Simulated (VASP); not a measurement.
Wanted: the native input for a VASP 6.6.1 run.

```
Task                               : single point
Functional                         : HF
Potentials or basis                : VASP PAW PBE potentials, release 64 (As_d, Al)
Cutoff                             : 400 eV
k mesh                             : 4 × 4 × 4
Occupations                        : fermi-dirac, width 0.05 eV
Spin                               : no spin polarisation
Dipole correction                  : no
Grid for exact exchange (PRECFOCK) : Normal
Further INCAR settings             : ALGO = Normal; EDIFF = 1e-06; NBANDS = 16
Share of exact exchange            : 1
```

The system is AlAs.

```
CELL_PARAMETERS angstrom
0.00000 2.83040 2.83040
2.83040 0.00000 2.83040
2.83040 2.83040 0.00000
ATOMIC_POSITIONS crystal
As 0.75000 0.75000 0.75000
Al 0.00000 0.00000 0.00000
```

The input as run:

POSCAR

```
AlAs
1.0
    0.0000000000      2.8304000000      2.8304000000
    2.8304000000      0.0000000000      2.8304000000
    2.8304000000      2.8304000000      0.0000000000
As Al
1 1
Direct
    0.7500000000      0.7500000000      0.7500000000
    0.0000000000      0.0000000000      0.0000000000
```

INCAR.step1

```
PREC = Accurate
ENCUT = 400
EDIFF = 1E-5
ISMEAR = -1
SIGMA = 0.05
LREAL = False
LASPH = True
NELM = 120
ALGO = Normal
ISIF = 2
LWAVE = True
NBANDS = 16
GGA = PE
GGA_COMPAT = False
```

INCAR.step2

```
PREC = Accurate
ENCUT = 400
EDIFF = 1E-6
ISMEAR = -1
SIGMA = 0.05
LREAL = False
LASPH = True
NELM = 120
ALGO = Normal
ISIF = 2
LWAVE = False
LCHARG = True
GGA = PE
LHFCALC = True
AEXX = 1.0
ALDAC = 0.0
AGGAC = 0.0
PRECFOCK = Normal
LELF = True
LVHAR = True
NBANDS = 16
ISTART = 1
GGA_COMPAT = False
```

KPOINTS

```
Automatic mesh
0
Gamma
  4 4 4
```

Potentials or basis: VASP PAW PBE potentials, release 64 (As_d, Al).

Launch:

```bash
$ cat potpaw_PBE.64/As_d/POTCAR potpaw_PBE.64/Al/POTCAR > POTCAR
$ cp INCAR.step1 INCAR
$ mpirun -np 1 vasp_std > vasp.out
$ cp INCAR.step2 INCAR
$ mpirun -np 1 vasp_std > vasp.out
```

Results of the run:

* Pressure: 4.0 GPa
* Band gap on the k mesh: 7.28 eV

Caveat: the k points lie up to 0.48 Å⁻¹ apart; the PAW data sets were made with another functional, which shifts forces and pressure a little.

Wall time 4.3 min on 1 thread of Intel(R) Xeon(R) Platinum 8488C (Sapphire Rapids) (shared host), peak memory 0.16 GiB.
